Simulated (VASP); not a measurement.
A run of VASP 6.6.1:

File INCAR:

```
SYSTEM = Mo
  ALGO = Normal
  EDIFF = 1E-6
  ENCUT = 500
  GGA = PE
  GGA_COMPAT = .FALSE.
  ISIF = 2
  ISMEAR = -1
  LASPH = .TRUE.
  LCHARG = .FALSE.
  LREAL = .FALSE.
  LWAVE = .FALSE.
  NBANDS = 13
  NELM = 120
  PREC = Accurate
  SIGMA = 0.03
```

KPOINTS

```
k-points
0
G
  12 12 12
  0 0 0
```

Contents of POSCAR:

```
Mo
1.0
    2.6048782482      0.0000000000      0.0000000000
    0.0000000000      2.6048782482      0.0000000000
    0.0000000000      0.0000000000      2.6048782482
Mo
1
Direct
    0.0000000000      0.0000000000      0.0000000000
```

Potentials or basis: VASP PAW PBE potentials, release 64 (Mo_sv).

Launch:

```console
$ cat potpaw_PBE.64/Mo_sv/POTCAR > POTCAR
$ mpirun -np 1 vasp_std > vasp.out
```

Hardware: 1 thread of Intel(R) Xeon(R) 6975P-C (Granite Rapids), on a shared host.

**Question.** Estimate the wall time of this run.

**Answer.** Run time: 5.6 s on 1 thread of Intel(R) Xeon(R) 6975P-C (Granite Rapids) (shared host), peak memory 0.13 GiB. Counts: scf iterations 11, k points 84.
